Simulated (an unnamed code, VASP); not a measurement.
**Two plane-wave programs on Ta4NiO11**

```
CELL_PARAMETERS angstrom
5.60877 0.00000 0.00000
-2.80438 4.85733 0.00000
0.00000 0.00000 8.14879
ATOMIC_POSITIONS crystal
Ta 0.33333 0.66667 0.50000
Ta 0.66667 0.33333 0.50000
Ta 0.33333 0.66667 0.00000
Ta 0.66667 0.33333 0.00000
Ni 0.00000 0.00000 0.50000
O 0.33333 0.66667 0.72692
O 0.33333 0.66667 0.27308
O 0.66667 0.33333 0.27308
O 0.66667 0.33333 0.72692
O 0.31934 0.00000 0.90619
O 0.00000 0.31934 0.90619
O 0.68066 0.68066 0.90619
O 0.00000 0.68066 0.09381
O 0.68066 0.00000 0.09381
O 0.31934 0.31934 0.09381
O 0.00000 0.00000 0.00000
```

Alike in both runs: functional PBE; k mesh 3 × 3 × 2; occupations gaussian, width 0.15 eV; collinear spin.

The unnamed code relaxed the structure, and its values are those at the end. VASP's run is a single point on that final structure, the one shown.

|  | VASP | unnamed code |
| --- | --- | --- |
| version | VASP 6.6.1 | unnamed code |
| potentials or method | VASP PAW PBE potentials, release 64 (Ta_pv, Ni, O) | scalar-relativistic, plane waves, PAW |
| plane-wave cutoff (eV) | 520 | 420 |
| valence electrons in the cell | 120 | 136 |

```tsv
	VASP	unnamed code	unnamed code less VASP
gap on the k mesh at the Fermi level (eV)	none	none	-
pressure (GPa)	0.4	-0.1	-0.53
rms of the force components (eV/Å)	0.061	0.008	-0.0534
net moment per atom (μB)	0.11	0.11	+0.001
size of the moment on the site where the two differ most (μB)	0.20	0.08	-0.124
```

Site moments also hang on the region over which each program counts them. A gap of «none» marks a metal or a gap that the smearing closes. VASP's potentials hold 120 valence electrons a cell and the unnamed code's 136, so a difference there can come from the potentials and not from the codes.

The k mesh is coarse, so the values compare programs but aren't converged. Neither program's run includes spin-orbit coupling.

Cost of the runs:

|  | unnamed code | VASP |
| --- | --- | --- |
| wall time | 5.3 min | not given |
| run on | 1 thread | 1 core |
| processor | Intel Xeon Platinum 8375C (Ice Lake) | Intel Xeon Platinum 8259CL (Skylake/Cascade Lake) |
| launch command | `dft run input.yaml --threads 1 --pin off --max-ram 2816MiB --backend cpu --events-out ev --progress --plain --runs-dir out` | `mpirun -np 1 vasp_std > vasp.out` |

Each run was timed once on a shared host, so it is rough. The unnamed code's time covers its whole relaxation, of 14 steps. The unnamed code was a development build. These times show the scale of the cost.
